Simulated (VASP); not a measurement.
# Ta2C in VASP: further runs

Runs on Ta2C. Level: PBEsol. Tasks: single point.

All numbers are computed with VASP 6.6.1; they aren't measurements. Logs are shortened: lines on timing, memory, paths and dates and some standing lists are left out, and cuts for length are marked.

## Step 1: The cell of the first run

The typed cell holds 3 atoms: a = 3.127 Å, b = 3.062 Å, c = 4.984 Å, α = 90.42°, β = 89.10°, γ = 119.67°.

## Step 2: Single point, PBEsol

Contents of INCAR:

```
ALGO     = Normal         # electronic algorithm
EDIFF    = 1E-7           # SCF threshold, eV
ENCUT    = 520            # plane-wave cutoff, eV
GGA      = PS             # functional
ISIF     = 2              # what is computed and relaxed
ISMEAR   = 0              # smearing method
LASPH    = T              # aspherical terms in the spheres
LCHARG   = F              # write CHGCAR
LREAL    = F              # projectors in reciprocal space
LWAVE    = F              # write WAVECAR
NBANDS   = 20             # bands
NELM     = 80             # most SCF steps
PREC     = Accurate       # precision mode
SIGMA    = 0.1            # smearing width, eV
```

Contents of KPOINTS:

```
k-points
0
Gamma
  4 4 2
```

Contents of POSCAR:

```
Ta2C
1.0
    3.1269953695      0.0278657459      0.0245225195
   -1.5393652409      2.6471422471     -0.0113915460
    0.0390541105      0.0015993642      4.9840500141
Ta C
2 1
Direct
    0.3181010407      0.6533369423      0.2528364193
    0.6458859567      0.2960974728      0.7394656542
    0.0036776188     -0.0083256325     -0.0027342063
```

Potentials or basis: VASP PAW PBE potentials, release 64 (Ta_pv, C).

Started as:

```sh
$ cat potpaw_PBE.64/Ta_pv/POTCAR potpaw_PBE.64/C/POTCAR > POTCAR
$ mpirun -np 1 vasp_std > vasp.out
```

OUTCAR:

```text
EDIFF = 1E-7
   ENCUT = 520
   GGA = PS
   ISIF = 2
   ISMEAR = 0
   LASPH = T
   LREAL = F
   NELM = 80
   PREC = Accurate

 ion  position               nearest neighbor table
   1  0.318  0.653  0.253-   3 2.17   3 2.17   3 2.24   2 2.97   2 3.02   2 3.06   2 3.08   2 3.13
                             2 3.16
   2  0.646  0.296  0.739-   3 2.15   3 2.21   3 2.26   1 2.97   1 3.02   1 3.06   1 3.08   1 3.13
                             1 3.16
   3  0.004  0.992  0.997-   2 2.15   1 2.17   1 2.17   2 2.21   1 2.24   2 2.26

  LATTYP: Found a triclinic cell.
 ALAT       =     3.1106927862
 B/A-ratio  =     2.3541019853
 C/A-ratio  =     0.9844145245
 COS(alpha) =     0.0004277760
 COS(beta)  =     0.4867971934
 COS(gamma) =     0.6402341735

  Lattice vectors:

 A1 = (   1.5876301286,   2.6750079930,   0.0131309735)
 A2 = (   4.6755713876,   2.7012743747,  -4.9463965211)
 A3 = (  -1.5393652409,   2.6471422471,  -0.0113915460)

Analysis of symmetry for initial positions (statically):
=====================================================================
 Subroutine PRICEL returns:
 Original cell was already a primitive cell.

 Routine SETGRP: Setting up the symmetry group for a
 triclinic supercell.

 Subroutine GETGRP returns: Found  1 space group operations
 (whereof  1 operations were pure point group operations)
 out of a pool of  2 trial point group operations.

The static configuration has the point symmetry C_1 .

Analysis of symmetry for dynamics (positions and initial velocities):
=====================================================================
 Subroutine PRICEL returns:
 Original cell was already a primitive cell.

 Routine SETGRP: Setting up the symmetry group for a
 triclinic supercell.

 Subroutine GETGRP returns: Found  1 space group operations
 (whereof  1 operations were pure point group operations)
 out of a pool of  2 trial point group operations.

The dynamic configuration has the point symmetry C_1 .

 Subroutine INISYM returns: Found  1 space group operations
 (whereof  1 operations are pure point group operations),
 and found     1 'primitive' translations

----------------------------------------------------------------------------------------

                                     Primitive cell

  volume of cell :      41.4672

  direct lattice vectors                    reciprocal lattice vectors
     3.126995369  0.027865746  0.024522519     0.318167138  0.185009459 -0.002552469
[... 82 lines left out ...]
   NELM   =     80;   NELMIN=  2; NELMDL= -5     # of ELM steps
   EDIFF  = 0.1E-06   stopping-criterion for ELM
   LREAL  =      F    real-space projection
   EDIFFG = 0.1E-05   stopping-criterion for IOM
   NSW    =      0    number of steps for IOM
   IBRION =     -1    ionic relax: 0-MD 1-quasi-New 2-CG
   NFREE  =      0    steps in history (QN), initial steepest desc. (CG)
   ISIF   =      2    stress and relaxation
   ISYM   =      2    0-nonsym 1-usesym 2-fastsym
   POTIM  = 0.5000    time-step for ionic-motion
   TEBEG  =    0.0;   TEEND  =   0.0 temperature during run
   PSTRESS=    0.0 pullay stress
   NELECT =      26.0000    total number of electrons
   NUPDOWN=      -1.0000    fix difference up-down
   EMIN   =  10.00;   EMAX   =-10.00  energy-range for DOS
   EFERMI =   0.00;   METHOD = LEGACY
   ISMEAR =     0;   SIGMA  =   0.10  broadening in eV -4-tet -1-fermi 0-gaus
   EFERMI_NEDOS =   21; number of points for ismear=-14 and -15
   IALGO  =     38    algorithm
   IMIX   =      4    mixing-type and parameters
     AMIX     =   0.40;   BMIX     =  1.00
     AMIX_MAG =   1.60;   BMIX_MAG =  1.00
  volume/ion in A,a.u.               =      13.82        93.28
  Fermi-wavevector in a.u.,A,eV,Ry     =   1.401192  2.647869 26.712847  1.963339
  Thomas-Fermi vector in A             =   2.524078
   LORBIT       =      0    0 simple, 1 ext, 2 COOP (PROOUT), +10 PAW based schemes
   GGA     = PS    functional components
   LHFCALC =     F    Hartree Fock is set to
   AEXX    =    0.0000 exact exchange contribution
   IVDW    =     0    specifies the selected vdW correction
   LEPSILON=     F    determine dielectric tensor
   LRPA    =     F    only Hartree local field effects (RPA)
 non-spin polarized calculation
 Gauss-broadening in eV      SIGMA  =   0.10
  energy-cutoff  :      520.00
  volume of cell :       41.47
 maximum number of plane-waves:      1124
   NGX = 11   NGY = 11   NGZ = 19

 number of electron      26.0000000 magnetization

 Free energy of the ion-electron system (eV)
  ---------------------------------------------------
  ext. energy  EPLUGINS =         0.00000000
  ---------------------------------------------------
  free energy    TOTEN  =       -36.75117814 eV

  energy without entropy =      -36.75001729  energy(sigma->0) =      -36.75059771

 E-fermi :   6.4991     XC(G=0): -12.8721

 val. band max:        6.3695385262   @ k =   0.0000  -0.0000   0.5000
 cond. band min:       6.6078448957   @ k =   0.0000   0.0000   0.0000
 fundamental gap:      0.2383063695
 Fermi energy:         6.4991327787

 k-point     1 :       0.0000    0.0000    0.0000
  band No.  band energies     occupation
      1     -28.4178      2.00000
      2     -27.7740      2.00000
      3     -27.7411      2.00000
      4     -27.6735      2.00000
      5     -27.6297      2.00000
      6     -27.5656      2.00000
[... 449 lines left out ...]
     19      11.5945      0.00000
     20      14.0915      0.00000

------------------------ aborting loop because EDIFF is reached ----------------------------------------

  FORCE on cell =-STRESS in cart. coord.  units (eV):
  Direction    XX          YY          ZZ          XY          YZ          ZX
  --------------------------------------------------------------------------------------
  -------------------------------------------------------------------------------------
  Total       -2.1871053     -0.0163003     -1.9140715     -0.8097746     -0.2112103     -0.4535777
  in kB      -84.5036233     -0.6297985    -73.9543594    -31.2874232     -8.1605728    -17.5249714
  external PRESSURE =     -53.0292604 kB  Pullay stress =       0.0000000 kB

 VOLUME and BASIS-vectors are now :
 -----------------------------------------------------------------------------
  energy-cutoff  :      520.00
  volume of cell :       41.47
      direct lattice vectors                 reciprocal lattice vectors
     3.126995369  0.027865746  0.024522519     0.318167138  0.185009459 -0.002552469
    -1.539365241  2.647142247 -0.011391546    -0.003348308  0.375818359 -0.000094362
     0.039054111  0.001599364  4.984050014    -0.001573099 -0.000051313  0.200652384

 POSITION                                       TOTAL-FORCE (eV/Angst)
 -----------------------------------------------------------------------------------
     -0.00115      1.73874      1.26051         0.334115      0.042518     -0.627843
      1.59276      0.80299      3.69800         0.420497      0.767313      0.706424
     -1.47610      2.62680      4.95922        -0.754611     -0.809831     -0.078581
 -----------------------------------------------------------------------------------
    total drift:                                0.000115     -0.000151      0.000248

  FREE ENERGIE OF THE ION-ELECTRON SYSTEM (eV)
  ---------------------------------------------------
  free  energy   TOTEN  =       -36.7511781378 eV

  energy  without entropy=      -36.7500172881  energy(sigma->0) =      -36.75059771
```

OSZICAR:

```text
N       E                     dE             d eps       ncg     rms          rms(c)
DAV:   1     0.196611802420E+03    0.19661E+03   -0.14657E+04   800   0.135E+03
DAV:   2    -0.320264855520E+02   -0.22864E+03   -0.22310E+03   900   0.382E+02
DAV:   3    -0.404806011435E+02   -0.84541E+01   -0.83275E+01  1028   0.655E+01
DAV:   4    -0.405780867382E+02   -0.97486E-01   -0.97287E-01  1008   0.686E+00
DAV:   5    -0.405789681846E+02   -0.88145E-03   -0.88128E-03  1004   0.591E-01    0.275E+01
DAV:   6    -0.370278121009E+02    0.35512E+01   -0.17126E+01  1020   0.231E+01    0.118E+01
DAV:   7    -0.368010476230E+02    0.22676E+00   -0.13737E+00   864   0.729E+00    0.555E+00
DAV:   8    -0.367559568153E+02    0.45091E-01   -0.18617E-01   948   0.292E+00    0.521E-01
DAV:   9    -0.367516346910E+02    0.43221E-02   -0.23087E-02   984   0.971E-01    0.200E-01
DAV:  10    -0.367512283754E+02    0.40632E-03   -0.27143E-03   968   0.484E-01    0.926E-02
DAV:  11    -0.367512033147E+02    0.25061E-04   -0.59344E-04   988   0.228E-01    0.404E-02
DAV:  12    -0.367511789906E+02    0.24324E-04   -0.17751E-04   920   0.778E-02    0.178E-02
DAV:  13    -0.367511785727E+02    0.41792E-06   -0.13053E-05   936   0.235E-02    0.470E-03
DAV:  14    -0.367511781736E+02    0.39912E-06   -0.11328E-06  1004   0.895E-03    0.141E-03
DAV:  15    -0.367511781378E+02    0.35769E-07   -0.14400E-07   612   0.266E-03
   1 F= -.36751178E+02 E0= -.36750598E+02  d E =-.116085E-02
```

stdout:

```text
POSCAR found type information on POSCAR TaC
 POSCAR found :  2 types and       3 ions
 scaLAPACK will be used
 -----------------------------------------------------------------------------
|                                                                             |
|                                                                             |
|     You enforced a specific xc type in the INCAR file but a different       |
|     I HOPE YOU KNOW WHAT YOU ARE DOING!                                     |
|                                                                             |
 -----------------------------------------------------------------------------

 LDA part: xc-table for (Slater+PW92), standard interpolation
 POSCAR, INCAR and KPOINTS ok, starting setup
 FFT: planning ... GRIDC
 FFT: planning ... GRID_SOFT
 FFT: planning ... GRID
 WAVECAR not read
 entering main loop
```

Wall time 13 s (1 thread of Intel Xeon 6455B, shared host); peak memory 0.16 GiB.

Results:

```yaml
Free_energy: -36.7512 eV
Pressure: -5.3 GPa
Largest_force: 1.125 eV/Å
Band_gap_on_the_k_mesh: zero (band 13 reaches 6.61 eV, above the bottom of band 14 at 6.37 eV)
```

Forces on the atoms (eV/Å):
```
Ta   0.334  0.043 -0.628
Ta   0.420  0.767  0.706
C   -0.755 -0.810 -0.079
```

Levels at points of the mesh, in eV from the Fermi level:
| k point | band 10 | band 11 | band 12 | band 13 | band 14 | band 15 | band 16 | band 17 |
| --- | --- | --- | --- | --- | --- | --- | --- | --- |
| (0.00, 0.00, 0.00) | -3.35 | -3.23 | -0.25 | 0.11 | 0.60 | 0.96 | 1.22 | 1.83 |
| (0.50, 0.00, 0.00) | -3.90 | -3.72 | -1.97 | -0.46 | 2.55 | 3.45 | 4.47 | 4.93 |
| (0.00, 0.50, 0.00) | -4.17 | -3.75 | -1.87 | -0.43 | 3.12 | 3.35 | 4.43 | 4.99 |
| (0.50, 0.50, 0.00) | -4.15 | -3.71 | -1.94 | -0.13 | 2.78 | 3.38 | 4.50 | 4.89 |
| (0.00, 0.00, 0.50) | -3.56 | -2.16 | -1.61 | -0.59 | -0.13 | 2.79 | 2.82 | 2.98 |
| (0.50, 0.00, 0.50) | -3.34 | -2.71 | -1.36 | -1.17 | 0.94 | 1.52 | 4.22 | 4.60 |
| (0.00, 0.50, 0.50) | -3.72 | -2.52 | -1.19 | -1.16 | 1.14 | 1.43 | 4.27 | 4.69 |
| (0.50, 0.50, 0.50) | -3.58 | -2.58 | -1.38 | -1.01 | 0.96 | 1.35 | 4.13 | 4.67 |

Caveat: the k points lie up to 0.63 Å⁻¹ apart; the PAW data sets were made with another functional, which shifts forces and pressure a little; spin-orbit coupling is left out, which moves the levels of the heavy elements.

## Step 3: Single point, PBEsol

Contents of INCAR:

```
PREC = Accurate
ENCUT = 520
EDIFF = 1E-6
ISMEAR = 0
SIGMA = 0.1
LREAL = F
LASPH = T
NELM = 100
ALGO = Normal
ISIF = 2
LWAVE = F
LCHARG = F
GGA = PS
NBANDS = 20
```

Contents of KPOINTS:

```
regular mesh
0
Gamma
  4 4 4
```

POSCAR is that of step 2.

Potentials or basis: VASP PAW PBE potentials, release 64 (Ta_pv, C).

Started as:

```sh
$ cat potpaw_PBE.64/Ta_pv/POTCAR potpaw_PBE.64/C/POTCAR > POTCAR
$ mpirun -np 1 vasp_std > vasp.out
```

OUTCAR:

```text
PREC = Accurate
   ENCUT = 520
   EDIFF = 1E-6
   ISMEAR = 0
   LREAL = F
   LASPH = T
   NELM = 100
   ISIF = 2
   GGA = PS

 ion  position               nearest neighbor table
   1  0.318  0.653  0.253-   3 2.17   3 2.17   3 2.24   2 2.97   2 3.02   2 3.06   2 3.08   2 3.13
                             2 3.16
   2  0.646  0.296  0.739-   3 2.15   3 2.21   3 2.26   1 2.97   1 3.02   1 3.06   1 3.08   1 3.13
                             1 3.16
   3  0.004  0.992  0.997-   2 2.15   1 2.17   1 2.17   2 2.21   1 2.24   2 2.26

  LATTYP: Found a triclinic cell.
 ALAT       =     3.1106927862
 B/A-ratio  =     2.3541019853
 C/A-ratio  =     0.9844145245
 COS(alpha) =     0.0004277760
 COS(beta)  =     0.4867971934
 COS(gamma) =     0.6402341735

  Lattice vectors:

 A1 = (   1.5876301286,   2.6750079930,   0.0131309735)
 A2 = (   4.6755713876,   2.7012743747,  -4.9463965211)
 A3 = (  -1.5393652409,   2.6471422471,  -0.0113915460)

Analysis of symmetry for initial positions (statically):
=====================================================================
 Subroutine PRICEL returns:
[... 169 lines left out ...]
  free energy    TOTEN  =       -36.77469171 eV

  energy without entropy =      -36.77414864  energy(sigma->0) =      -36.77442018

 E-fermi :   6.5006     XC(G=0): -12.8720

 val. band max:        6.3714731912   @ k =   0.0000  -0.0000   0.5000
 cond. band min:       6.6159754004   @ k =   0.0000   0.0000   0.0000
 fundamental gap:      0.2445022093
 Fermi energy:         6.5005722025

 k-point     1 :       0.0000    0.0000    0.0000
  band No.  band energies     occupation
      1     -28.4169      2.00000
      2     -27.7664      2.00000
      3     -27.7330      2.00000
      4     -27.6670      2.00000
      5     -27.6201      2.00000
      6     -27.5640      2.00000
[... 541 lines left out ...]
     19      11.5878      0.00000
     20      13.8398      0.00000

 [... further k-points ...]

------------------------ aborting loop because EDIFF is reached ----------------------------------------

  FORCE on cell =-STRESS in cart. coord.  units (eV):
  Direction    XX          YY          ZZ          XY          YZ          ZX
  --------------------------------------------------------------------------------------
  -------------------------------------------------------------------------------------
  Total       -1.9199573     -0.6214383     -1.7322717     -0.5215958     -0.2595594     -0.4123458
  in kB      -74.1817729    -24.0106340    -66.9301253    -20.1529995    -10.0286489    -15.9318853
  external PRESSURE =     -55.0408441 kB  Pullay stress =       0.0000000 kB

 VOLUME and BASIS-vectors are now :
 -----------------------------------------------------------------------------
  energy-cutoff  :      520.00
  volume of cell :       41.47
      direct lattice vectors                 reciprocal lattice vectors
     3.126995369  0.027865746  0.024522519     0.318167138  0.185009459 -0.002552469
    -1.539365241  2.647142247 -0.011391546    -0.003348308  0.375818359 -0.000094362
     0.039054111  0.001599364  4.984050014    -0.001573099 -0.000051313  0.200652384

 POSITION                                       TOTAL-FORCE (eV/Angst)
 -----------------------------------------------------------------------------------
     -0.00115      1.73874      1.26051         0.362231      0.041023     -0.813535
      1.59276      0.80299      3.69800         0.381838      0.759001      0.895187
     -1.47610      2.62680      4.95922        -0.744069     -0.800023     -0.081652
 -----------------------------------------------------------------------------------
    total drift:                                0.000128     -0.000132      0.000291

  FREE ENERGIE OF THE ION-ELECTRON SYSTEM (eV)
  ---------------------------------------------------
  free  energy   TOTEN  =       -36.7746917125 eV

  energy  without entropy=      -36.7741486437  energy(sigma->0) =      -36.77442018
```

stdout:

```text
POSCAR found type information on POSCAR TaC
 POSCAR found :  2 types and       3 ions
 scaLAPACK will be used
 -----------------------------------------------------------------------------
|                                                                             |
|                                                                             |
|     You enforced a specific xc type in the INCAR file but a different       |
|     I HOPE YOU KNOW WHAT YOU ARE DOING!                                     |
|                                                                             |
 -----------------------------------------------------------------------------

 LDA part: xc-table for (Slater+PW92), standard interpolation
 POSCAR, INCAR and KPOINTS ok, starting setup
 FFT: planning ... GRIDC
 FFT: planning ... GRID_SOFT
 FFT: planning ... GRID
 WAVECAR not read
 entering main loop
```

Wall time 21 s (1 thread of Intel Xeon 6455B, shared host); peak memory 0.17 GiB.

What came out:

```yaml
Free_energy: -36.7747 eV
Pressure: -5.5 GPa
Largest_force: 1.234 eV/Å
Band_gap_on_the_k_mesh: zero (band 13 reaches 6.62 eV, above the bottom of band 14 at 6.37 eV)
```

Forces on the atoms (eV/Å):
```
Ta   0.362  0.041 -0.814
Ta   0.382  0.759  0.895
C   -0.744 -0.800 -0.082
```

Levels at points of the mesh, in eV from the Fermi level:
| k point | band 10 | band 11 | band 12 | band 13 | band 14 | band 15 | band 16 | band 17 |
| --- | --- | --- | --- | --- | --- | --- | --- | --- |
| (0.00, 0.00, 0.00) | -3.35 | -3.24 | -0.25 | 0.12 | 0.60 | 0.96 | 1.22 | 1.83 |
| (0.50, 0.00, 0.00) | -3.89 | -3.72 | -1.98 | -0.46 | 2.56 | 3.44 | 4.47 | 4.94 |
| (0.00, 0.50, 0.00) | -4.18 | -3.75 | -1.88 | -0.44 | 3.12 | 3.35 | 4.43 | 5.00 |
| (0.50, 0.50, 0.00) | -4.15 | -3.71 | -1.95 | -0.14 | 2.78 | 3.38 | 4.50 | 4.89 |
| (0.00, 0.00, 0.50) | -3.56 | -2.16 | -1.62 | -0.59 | -0.13 | 2.80 | 2.82 | 2.98 |
| (0.50, 0.00, 0.50) | -3.34 | -2.70 | -1.37 | -1.18 | 0.94 | 1.52 | 4.22 | 4.61 |
| (0.00, 0.50, 0.50) | -3.72 | -2.52 | -1.20 | -1.16 | 1.14 | 1.42 | 4.28 | 4.69 |
| (0.50, 0.50, 0.50) | -3.58 | -2.58 | -1.39 | -1.02 | 0.95 | 1.35 | 4.13 | 4.68 |

Caveat: the k points lie up to 0.59 Å⁻¹ apart; the PAW data sets were made with another functional, which shifts forces and pressure a little; spin-orbit coupling is left out, which moves the levels of the heavy elements.

(Continued in part 2 of 2.)
